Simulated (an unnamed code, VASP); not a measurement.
**KC2: VASP beside the unnamed code**

```xyz
3
Lattice="-2.0258 2.0258 3.3225 2.0258 -2.0258 3.3225 2.0258 2.0258 -3.3225" Properties=species:S:1:pos:R:3 pbc="T T T"
K     0.0000    0.0000    0.0000
C     0.0000    0.0000    3.9404
C     0.0000    0.0000    2.7045
```

Alike in both runs: task relaxation of cell and atoms; functional PBE; k mesh 6 × 6 × 6; occupations gaussian, width 0.1 eV; no spin polarisation.

|  | VASP | unnamed code |
| --- | --- | --- |
| version | VASP 6.6.1 | unnamed code |
| potentials or method | VASP PAW PBE potentials, release 64 (K_sv, C), cutoff 600 eV | scalar-relativistic, plane waves, PAW |
| valence electrons in the cell | 17 | 17 |

|  | VASP | unnamed code | unnamed code less VASP |
| --- | --- | --- | --- |
| gap on the k mesh at the Fermi level, each at its own relaxed structure (eV) | none | none | - |
| relaxed volume (Å³/atom) | 23.72 | 23.47 | -0.244 |
| relaxed cell length with the largest relative difference (Å) | 4.810 | 4.807 | -0.0032 |

A gap of «none» marks a metal or a gap that the smearing closes.

The k mesh is coarse, so the values compare programs but aren't converged. Noted on VASP's run: the volume moved by over 15 %.

Time and hardware:

- unnamed code: 8.7 s of wall time on 1 thread of an Intel Xeon 6975P-C (Granite Rapids), started by `dft run input.yaml --threads 1 --pin off --max-ram 2560MiB --backend cpu --events-out ev --progress --plain --runs-dir out`.

Each run was timed once on a host shared with other jobs, which can slow it. The unnamed code's time covers its whole relaxation, of 9 steps. The unnamed code was a development build.
